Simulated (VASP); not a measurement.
# PtSeS in VASP: notebook

Runs on PtSeS. Level: PBE+D3(BJ). Tasks: single point.

Program: VASP 6.6.1. These are calculated values, not measurements. Logs are shortened: lines on timing, memory, paths and dates and some standing lists are left out, and cuts for length are marked.

## 1. The cell of the first run

The cell holds a slab with vacuum, 3 atoms: a = 3.477 Å, b = 3.477 Å, c = 32.000 Å, α = 90.00°, β = 90.00°, γ = 120.00°.

## 2. Single point, PBE+D3(BJ)

Contents of INCAR:

```
ALGO     = Normal         # electronic algorithm
DIPOL    = 0.5 0.5 0.500
EDIFF    = 1E-6           # SCF threshold, eV
ENCUT    = 400            # plane-wave cutoff, eV
GGA      = PE             # functional
GGA_COMPAT= F            
IDIPOL   = 3            
ISIF     = 2              # what is computed and relaxed
ISMEAR   = 0              # smearing method
IVDW     = 12             # dispersion correction
LASPH    = T              # aspherical terms in the spheres
LCHARG   = F              # write CHGCAR
LDIPOL   = T            
LREAL    = F              # projectors in reciprocal space
LWAVE    = F              # write WAVECAR
NBANDS   = 18             # bands
NELM     = 120            # most SCF steps
NELMDL   = -8           
PREC     = Accurate       # precision mode
SIGMA    = 0.1            # smearing width, eV
```

Contents of KPOINTS:

```
k-points
0
Gamma
  15 15 1
```

Contents of POSCAR:

```
PtSeS
1.0
    3.4773387381      0.0000000000      0.0000000000
   -1.7386693691      3.0114636848      0.0000000000
    0.0000000000      0.0000000000     32.0000000000
Pt S Se
1 1 1
Direct
    0.0000000000      0.0000000000      0.5031866022
    0.3333333333      0.6666666667      0.5446118191
    0.3333333333      0.6666666667      0.4522015788
```

Potentials or basis: VASP PAW PBE potentials, release 64 (Pt, S, Se).

On the command line:

```sh
$ cat potpaw_PBE.64/Pt/POTCAR potpaw_PBE.64/S/POTCAR potpaw_PBE.64/Se/POTCAR > POTCAR
$ mpirun -np 1 vasp_std > vasp.out
```

OUTCAR:

```text
EDIFF = 1E-6
   ENCUT = 400
   GGA = PE
   ISIF = 2
   ISMEAR = 0
   IVDW = 12
   LASPH = T
   LREAL = F
   NELM = 120
   NELMDL = -8
   PREC = Accurate
 IVDW          = 12

 ion  position               nearest neighbor table
   1  0.000  0.000  0.503-   2 2.41   2 2.41   2 2.41   3 2.59   3 2.59   3 2.59
   2  0.333  0.667  0.545-   1 2.41   1 2.41   1 2.41
   3  0.333  0.667  0.452-   1 2.59   1 2.59   1 2.59

  LATTYP: Found a hexagonal cell.
 ALAT       =     3.4773387381
 C/A-ratio  =     9.2024396845

  Lattice vectors:

 A1 = (   3.4773387381,   0.0000000000,   0.0000000000)
 A2 = (  -1.7386693691,   3.0114636848,   0.0000000000)
 A3 = (   0.0000000000,   0.0000000000,  32.0000000000)

Analysis of symmetry for initial positions (statically):
=====================================================================
 Subroutine PRICEL returns:
 Original cell was already a primitive cell.

 Routine SETGRP: Setting up the symmetry group for a
 hexagonal supercell.

 Subroutine GETGRP returns: Found  6 space group operations
 (whereof  6 operations were pure point group operations)
 out of a pool of 24 trial point group operations.

The static configuration has the point symmetry C_3v.

Analysis of symmetry for dynamics (positions and initial velocities):
=====================================================================
 Subroutine PRICEL returns:
 Original cell was already a primitive cell.

 Routine SETGRP: Setting up the symmetry group for a
 hexagonal supercell.

 Subroutine GETGRP returns: Found  6 space group operations
 (whereof  6 operations were pure point group operations)
 out of a pool of 24 trial point group operations.

The dynamic configuration has the point symmetry C_3v.

 Subroutine INISYM returns: Found  6 space group operations
 (whereof  6 operations are pure point group operations),
 and found     1 'primitive' translations

----------------------------------------------------------------------------------------

                                     Primitive cell

  volume of cell :     335.1001

  direct lattice vectors                    reciprocal lattice vectors
     3.477338738  0.000000000  0.000000000     0.287576240  0.166032220  0.000000000
    -1.738669369  3.011463685  0.000000000     0.000000000  0.332064439  0.000000000
     0.000000000  0.000000000 32.000000000     0.000000000  0.000000000  0.031250000

  length of vectors
     3.477338738  3.477338738 32.000000000     0.332064439  0.332064439  0.031250000

  position of ions in fractional coordinates (direct lattice)
     0.000000000  0.000000000  0.503186602
     0.333333333  0.666666667  0.544611819
     0.333333333  0.666666667  0.452201579

  ion indices of the primitive-cell ions
   primitive index   ion index
                 1           1
                 2           2
                 3           3

----------------------------------------------------------------------------------------

 KPOINTS: k-points

Automatic generation of k-mesh.
 Grid dimensions read from file:
 generate k-points for:   15   15    1

 Generating k-lattice:

  Cartesian coordinates                     Fractional coordinates (reciprocal lattice)
     0.019171749  0.011068815  0.000000000     0.066666667  0.000000000  0.000000000
     0.000000000  0.022137629  0.000000000     0.000000000  0.066666667  0.000000000
     0.000000000  0.000000000  0.031250000     0.000000000  0.000000000  1.000000000

  Length of vectors
     0.022137629  0.022137629  0.031250000

  Shift w.r.t. Gamma in fractional coordinates (k-lattice)
     0.000000000  0.000000000  0.000000000

 Subroutine IBZKPT returns following result:
 ===========================================

 Found     27 irreducible k-points:

 Following reciprocal coordinates:
            Coordinates               Weight
  0.000000  0.000000  0.000000      1.000000
  0.066667  0.000000  0.000000      6.000000
  0.133333  0.000000  0.000000      6.000000
  0.200000  0.000000  0.000000      6.000000
  0.266667  0.000000  0.000000      6.000000
  0.333333 -0.000000  0.000000      6.000000
[... 16 lines left out ...]
  0.333333  0.200000  0.000000     12.000000
  0.400000  0.200000  0.000000      6.000000
 [... further k-points ...]
   k-points           NKPTS =     27   k-points in BZ     NKDIM =     27   number of bands    NBANDS=     18
   number of dos      NEDOS =    301   number of ions     NIONS =      3
   total plane-waves  NPLWV = 120960
   dimension x,y,z NGX =    24 NGY =   24 NGZ =  210
   dimension x,y,z NGXF=    48 NGYF=   48 NGZF=  420
   ions per type =               1   1   1
   NGX,Y,Z   is equivalent  to a cutoff of  11.47, 11.47, 10.91 a.u.
   NGXF,Y,Z  is equivalent  to a cutoff of  22.95, 22.95, 21.82 a.u.
 SYSTEM =  unknown system
   PREC   = accura    normal or accurate (medium, high low for compatibility)
   ISTART =      0    job   : 0-new  1-cont  2-samecut
   ICHARG =      2    charge: 1-file 2-atom 10-const
   ISPIN  =      1    spin polarized calculation?
   LNONCOLLINEAR =      F non collinear calculations
   LSORBIT =      F    spin-orbit coupling
   LASPH  =      T    aspherical Exc in radial PAW
   ENCUT  =  400.0 eV  29.40 Ry    5.42 a.u.   5.67  5.67 52.18*2*pi/ulx,y,z
   NELM   =    120;   NELMIN=  2; NELMDL= -8     # of ELM steps
   EDIFF  = 0.1E-05   stopping-criterion for ELM
   LREAL  =      F    real-space projection
[... 7 lines left out ...]
   TEBEG  =    0.0;   TEEND  =   0.0 temperature during run
   PSTRESS=    0.0 pullay stress
   NELECT =      22.0000    total number of electrons
   NUPDOWN=      -1.0000    fix difference up-down
   EMIN   =  10.00;   EMAX   =-10.00  energy-range for DOS
   EFERMI =   0.00;   METHOD = LEGACY
   ISMEAR =     0;   SIGMA  =   0.10  broadening in eV -4-tet -1-fermi 0-gaus
   EFERMI_NEDOS =   21; number of points for ismear=-14 and -15
   IALGO  =     38    algorithm
   IMIX   =      4    mixing-type and parameters
     AMIX     =   0.40;   BMIX     =  1.00
     AMIX_MAG =   1.60;   BMIX_MAG =  1.00
  volume/ion in A,a.u.               =     111.70       753.79
  Fermi-wavevector in a.u.,A,eV,Ry     =   0.660426  1.248024  5.934352  0.436163
  Thomas-Fermi vector in A             =   1.732870
   LORBIT       =      0    0 simple, 1 ext, 2 COOP (PROOUT), +10 PAW based schemes
   GGA     = PE    functional components
   LHFCALC =     F    Hartree Fock is set to
   AEXX    =    0.0000 exact exchange contribution
   IVDW    =    12    specifies the selected vdW correction
   LEPSILON=     F    determine dielectric tensor
   LRPA    =     F    only Hartree local field effects (RPA)
 non-spin polarized calculation
 Gauss-broadening in eV      SIGMA  =   0.10
  energy-cutoff  :      400.00
  volume of cell :      335.10
 maximum number of plane-waves:      6131
 NGX is ok and might be reduce to    24
   NGX = 11   NGY = 11   NGZ =105

 dipolmoment           0.000000      0.000000     -0.029805 electrons x Angstroem

 number of electron      22.0000001 magnetization

 dipolmoment           0.000000      0.000000      0.018815 electrons x Angstroem

 Free energy of the ion-electron system (eV)
  ---------------------------------------------------
  ext. energy  EPLUGINS =         0.00000000
  ---------------------------------------------------
  free energy    TOTEN  =       -13.28901114 eV

  energy without entropy =      -13.27414646  energy(sigma->0) =      -13.28157880

 E-fermi :  -2.8579     XC(G=0):  -2.2817

 val. band max:       -2.8923132071   @ k =   0.1333   0.0667   0.0000
 cond. band min:      -2.8439689087   @ k =   0.0667   0.0667   0.0000
 fundamental gap:      0.0483442984
 Fermi energy:        -2.8578542383

 k-point     1 :       0.0000    0.0000    0.0000
  band No.  band energies     occupation
      1     -18.1027      2.00000
      2     -16.4873      2.00000
      3      -9.5864      2.00000
      4      -8.2791      2.00000
      5      -8.2791      2.00000
      6      -7.2516      2.00000
[... 10 lines left out ...]
     17       2.0086      0.00000
     18       2.3654      0.00000

 k-point     2 :       0.0667    0.0000    0.0000
  band No.  band energies     occupation
      1     -18.0549      2.00000
      2     -16.4652      2.00000
      3      -9.5333      2.00000
      4      -8.3479      2.00000
      5      -8.2475      2.00000
      6      -7.3092      2.00000
[... 10 lines left out ...]
     17       2.0831      0.00000
     18       2.4420      0.00000

 k-point     3 :       0.1333    0.0000    0.0000
  band No.  band energies     occupation
      1     -17.9163      2.00000
      2     -16.4017      2.00000
      3      -9.3873      2.00000
      4      -8.5255      2.00000
      5      -8.1710      2.00000
      6      -7.4570      2.00000
[... 10 lines left out ...]
     17       2.3048      0.00000
     18       2.6649      0.00000

 k-point     4 :       0.2000    0.0000    0.0000
  band No.  band energies     occupation
      1     -17.7014      2.00000
      2     -16.3045      2.00000
      3      -9.2252      2.00000
      4      -8.7094      2.00000
      5      -8.1139      2.00000
      6      -7.6507      2.00000
[... 375 lines left out ...]
      4      -8.9710      2.00000
      5      -8.2964      2.00000
      6      -7.5089      2.00000
[... 10 lines left out ...]
     17       4.0427      0.00000
     18       4.6785      0.00000

 k-point    23 :       0.3333    0.2000    0.0000
  band No.  band energies     occupation
      1     -16.7244      2.00000
      2     -15.8608      2.00000
      3      -9.5087      2.00000
      4      -9.1619      2.00000
      5      -8.2489      2.00000
      6      -7.4735      2.00000
[... 10 lines left out ...]
     17       4.5871      0.00000
     18       5.2256      0.00000

 k-point    24 :       0.4000    0.2000    0.0000
  band No.  band energies     occupation
      1     -16.6680      2.00000
      2     -15.8338      2.00000
      3      -9.5180      2.00000
      4      -9.2304      2.00000
      5      -8.2685      2.00000
      6      -7.4326      2.00000
[... 10 lines left out ...]
     17       4.8186      0.00000
     18       5.2757      0.00000

 [... further k-points ...]

------------------------ aborting loop because EDIFF is reached ----------------------------------------

 vacuum level on the upper side and lower side of the slab       (xc-potential included)         0.048        -0.259

 Edisp (eV)   -0.90069

 E8    (eV) :    -0.3996

  FORCE on cell =-STRESS in cart. coord.  units (eV):
  Direction    XX          YY          ZZ          XY          YZ          ZX
  --------------------------------------------------------------------------------------
  -------------------------------------------------------------------------------------
  Total      -0.07644    -0.07644    -0.07668     0.00000     0.00000     0.00000
  in kB      -0.36546    -0.36546    -0.36663     0.00000     0.00000     0.00000
  external pressure =       -0.37 kB  Pullay stress =        0.00 kB

 VOLUME and BASIS-vectors are now :
 -----------------------------------------------------------------------------
  energy-cutoff  :      400.00
  volume of cell :      335.10
      direct lattice vectors                 reciprocal lattice vectors
     3.477338738  0.000000000  0.000000000     0.287576240  0.166032220  0.000000000
    -1.738669369  3.011463685  0.000000000     0.000000000  0.332064439  0.000000000
     0.000000000  0.000000000 32.000000000     0.000000000  0.000000000  0.031250000

 POSITION                                       TOTAL-FORCE (eV/Angst)
 -----------------------------------------------------------------------------------
      0.00000      0.00000     16.10197        -0.000000      0.000000      0.031960
     -0.00000      2.00764     17.42758        -0.000000     -0.000000     -0.033850
     -0.00000      2.00764     14.47045         0.000000      0.000000      0.001890
 -----------------------------------------------------------------------------------
    total drift:                                0.000000     -0.000000      0.000373

  FREE ENERGIE OF THE ION-ELECTRON SYSTEM (eV)
  ---------------------------------------------------
  free  energy   TOTEN  =       -14.1897052302 eV

  energy  without entropy=      -14.1748405545  energy(sigma->0) =      -14.18227289

 vacuum level on the upper side and lower side of the slab         2.099         1.801
```

Run time: 3 min. Hardware: 1 thread of Intel Xeon 8481C, shared host; peak memory 0.42 GiB.

Results:

- Free energy: -14.1897 eV
- Largest force: 0.034 eV/Å
- Band gap on the k mesh: zero (bands 11 and 12 overlap by 0.66 eV)
- Dispersion energy per atom: -0.300 eV

Forces on the atoms (eV/Å):
```
Pt   0.000  0.000  0.032
S    0.000  0.000 -0.034
Se   0.000  0.000  0.002
```

Caveat: spin-orbit coupling is left out, which moves the levels of the heavy elements.

## 3. Single point, PBE+D3(BJ) (biaxial strain +0.020, then relaxed in part)

Contents of INCAR:

```
ALGO = Normal
DIPOL = 0.5 0.5 0.500
EDIFF = 1E-6
ENCUT = 400
GGA = PE
GGA_COMPAT = F
IDIPOL = 3
ISIF = 2
ISMEAR = 0
IVDW = 12
LASPH = T
LCHARG = F
LDIPOL = T
LREAL = F
LWAVE = F
NBANDS = 18
NELM = 120
NELMDL = -8
PREC = Accurate
SIGMA = 0.1
```

KPOINTS is that of step 2.

Contents of POSCAR:

```
PtSeS
1.0
    3.5468855129      0.0000000000      0.0000000000
   -1.7734427565      3.0716929585      0.0000000000
    0.0000000000      0.0000000000     32.0000000000
Pt S Se
1 1 1
Direct
    0.0000000000      0.0000000000      0.5029914690
    0.3333333333      0.6666666667      0.5433676920
    0.3333333333      0.6666666667      0.4536408391
```

Potentials or basis: VASP PAW PBE potentials, release 64 (Pt, S, Se).

On the command line:

```sh
$ cat potpaw_PBE.64/Pt/POTCAR potpaw_PBE.64/S/POTCAR potpaw_PBE.64/Se/POTCAR > POTCAR
$ mpirun -np 1 vasp_std > vasp.out
```

Wall time 2.5 min (1 thread of Intel Xeon 8481C, shared host); peak memory 0.42 GiB.

It converged, with:

```
Free energy                : -14.1728 eV
Largest force              : 0.040 eV/Å
Band gap on the k mesh     : zero (bands 11 and 12 overlap by 0.59 eV)
Dispersion energy per atom : -0.290 eV
```

Forces on the atoms (eV/Å):
```
Pt   0.000  0.000  0.032
S    0.000  0.000 -0.040
Se   0.000  0.000  0.008
```

Levels at points of the mesh, in eV from the Fermi level:
```tsv
k point	band 9	band 10	band 11	band 12	band 13	band 14
(0.00, 0.00, 0.00)	-1.43	0.43	0.43	0.74	0.74	2.78
```

Caveat: the cell differs from its parent crystal (biaxial strain +0.020, then relaxed in part); spin-orbit coupling is left out, which moves the levels of the heavy elements.

## 4. Single point, PBE+D3(BJ) (biaxial strain +0.070, then relaxed in part)

Contents of INCAR:

```
SYSTEM = PtSeS
  PREC = Accurate
  ENCUT = 400
  EDIFF = 1E-6
  ISMEAR = 0
  SIGMA = 0.1
  LREAL = .FALSE.
  LASPH = .TRUE.
  NELM = 120
  ALGO = Normal
  ISIF = 2
  LWAVE = .FALSE.
  LCHARG = .TRUE.
  LDIPOL = .TRUE.
  IDIPOL = 3
  DIPOL = 0.5 0.5 0.500
  GGA = PE
  IVDW = 12
  LELF = .TRUE.
  LVHAR = .TRUE.
  LVACPOTAV = .TRUE.
  NBANDS = 18
  GGA_COMPAT = .FALSE.
  NELMDL = -8
```

Contents of KPOINTS:

```
Automatic mesh
0
G
  15 15 1
  0 0 0
```

Contents of POSCAR:

```
PtSeS
1.0
    3.7207524498      0.0000000000      0.0000000000
   -1.8603762249      3.2222661427      0.0000000000
    0.0000000000      0.0000000000     32.0000000000
Pt S Se
1 1 1
Direct
    0.0000000000      0.0000000000      0.5022140626
    0.3333333333      0.6666666667      0.5402158962
    0.3333333333      0.6666666667      0.4575700413
```

On the command line:

```sh
$ cat potpaw_PBE.64/Pt/POTCAR potpaw_PBE.64/S/POTCAR potpaw_PBE.64/Se/POTCAR > POTCAR
$ mpirun -np 1 vasp_std > vasp.out
```

Wall time 3.2 min (1 thread of Intel Xeon (Emerald Rapids), shared host); peak memory 0.41 GiB.

Results (log left out):

```yaml
Free_energy: -14.0172 eV
Largest_force: 0.033 eV/Å
Band_gap_on_the_k_mesh: zero (bands 11 and 12 overlap by 0.33 eV)
Dispersion_energy_per_atom: -0.268 eV
Work_function_of_the_upper_face: 4.96 eV
Work_function_of_the_lower_face: 4.45 eV
```

Forces in eV/Å, atoms in the order of the input:
```
Pt   0.000  0.000  0.015
S    0.000  0.000 -0.033
Se   0.000  0.000  0.018
```

Levels at points of the mesh, in eV from the Fermi level:
| k point | band 7 | band 8 | band 9 | band 10 | band 11 | band 12 | band 13 | band 14 | band 15 | band 16 |
| --- | --- | --- | --- | --- | --- | --- | --- | --- | --- | --- |
| (0.00, 0.00, 0.00) | -4.38 | -2.31 | -0.82 | 0.23 | 0.23 | 0.56 | 0.56 | 1.95 | 4.01 | 4.52 |

Caveat: the cell differs from its parent crystal (biaxial strain +0.070, then relaxed in part); spin-orbit coupling is left out, which moves the levels of the heavy elements.

## 5. Overview

```tsv
cell	gap on the mesh (eV)	largest force (eV/Å)
a = 3.477, b = 3.477, c = 32.000 Å, angles 90.0, 90.0, 120.0°, 3 atoms, atomic positions A	none	0.03
a = 3.547, b = 3.547, c = 32.000 Å, angles 90.0, 90.0, 120.0°, 3 atoms, atomic positions B	none	0.04
a = 3.721, b = 3.721, c = 32.000 Å, angles 90.0, 90.0, 120.0°, 3 atoms, atomic positions C	none	0.03
```

Alike in all rows: task single point; level PBE+D3(BJ); potentials or basis VASP PAW PBE potentials, release 64 (Pt, S, Se); no spin polarisation; k mesh 15 × 15 × 1; cutoff (eV) 400; smearing gaussian 0.1 eV.

Caveats: spin-orbit coupling is left out, which moves the levels of the heavy elements.

Total energies depend on the potentials used, so only differences within one code and one set of settings carry meaning.

The gap in the log of VASP goes by the Fermi energy; the results here count the filled bands.